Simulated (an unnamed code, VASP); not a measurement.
# One calculation of CsSnI3, two programs

File INCAR:

```
ALGO = Normal
EDIFF = 1E-6
ENCUT = 520
GGA = PE
ISIF = 2
ISMEAR = 0
LASPH = T
LCHARG = F
LREAL = F
LWAVE = F
NBANDS = 30
NELM = 60
PREC = Accurate
SIGMA = 0.03
```

KPOINTS

```
k-points
0
Gamma
  6 6 6
```

Contents of POSCAR:

```
CsSnI3
1.0
    6.3918710000      0.0000000000      0.0000000000
    0.0000000000      6.3918710000      0.0000000000
    0.0000000000      0.0000000000      6.0195290000
Cs Sn I
1 1 3
Direct
    0.0000000000      0.0000000000      0.0000000000
    0.5000000000      0.5000000000      0.5000000000
    0.0000000000      0.5000000000      0.5000000000
    0.5000000000      0.0000000000      0.5000000000
    0.5000000000      0.5000000000      0.0000000000
```

Input for the unnamed code:

```yaml
crystal:
  lattice:
    - [6.391871, 0.0, 0.0]
    - [0.0, 6.391871, 0.0]
    - [0.0, 0.0, 6.019529]
  atoms:
    - { symbol: Cs, position: [0.0, 0.0, 0.0] }
    - { symbol: Sn, position: [0.5, 0.5, 0.5] }
    - { symbol: I, position: [0.0, 0.5, 0.5] }
    - { symbol: I, position: [0.5, 0.0, 0.5] }
    - { symbol: I, position: [0.5, 0.5, 0.0] }
basis:
  ecutwfc: 420
kpoints:
  mp_grid: { grid: [6, 6, 6] }
hamiltonian:
  xc: pbe
scf:
  occupations: { method: gaussian, width: 0.03 }
output:
  forces: true
  stress: true
  eigenvalues: true
  write_density: true
  write_potential: true
  elf: true
  volumetric_format: npy
```

Change from the starting cell: strain +0.030 along x and y, -0.030 along z, atoms carried along.

Alike in both runs: task single point; functional PBE; k mesh 6 × 6 × 6; occupations gaussian, width 0.03 eV; no spin polarisation.

```csv
,VASP,unnamed code
version,VASP 6.6.1,unnamed code
potentials or method,"VASP PAW PBE potentials, release 64 (Cs_sv, Sn_d, I)","scalar-relativistic, plane waves, PAW"
plane-wave cutoff (eV),520,420
valence electrons in the cell,44,74
```

|  | VASP | unnamed code | unnamed code less VASP |
| --- | --- | --- | --- |
| gap on the k mesh at the Fermi level (eV) | 0.25 | 0.26 | +0.006 |
| least direct gap on the mesh (eV) | 0.25 | 0.26 | +0.006 |
| pressure (GPa) | 0.3 | 0.3 | +0.01 |
| traceless stress, the component that is largest in VASP (GPa) | 1.43 | 1.43 | -0.001 |

VASP's potentials hold 44 valence electrons a cell and the unnamed code's 74, so a difference there can come from the potentials and not from the codes.

Neither program's run includes spin-orbit coupling.

How long it took:

|  | unnamed code | VASP |
| --- | --- | --- |
| wall time | 40 s | not given |
| run on | 1 thread | 1 core |
| processor | Arm Neoverse V1 | Intel Xeon Platinum 8259CL (Skylake/Cascade Lake) |
| launch command | `dft run input.yaml --threads 1 --pin off --max-ram 2560MiB --backend cpu --events-out ev --progress --plain --runs-dir out` | `mpirun -np 1 vasp_std > vasp.out` |

Each run was timed once on a shared host, so it is rough. A run may also have computed things that aren't shown. The unnamed code was a development build.
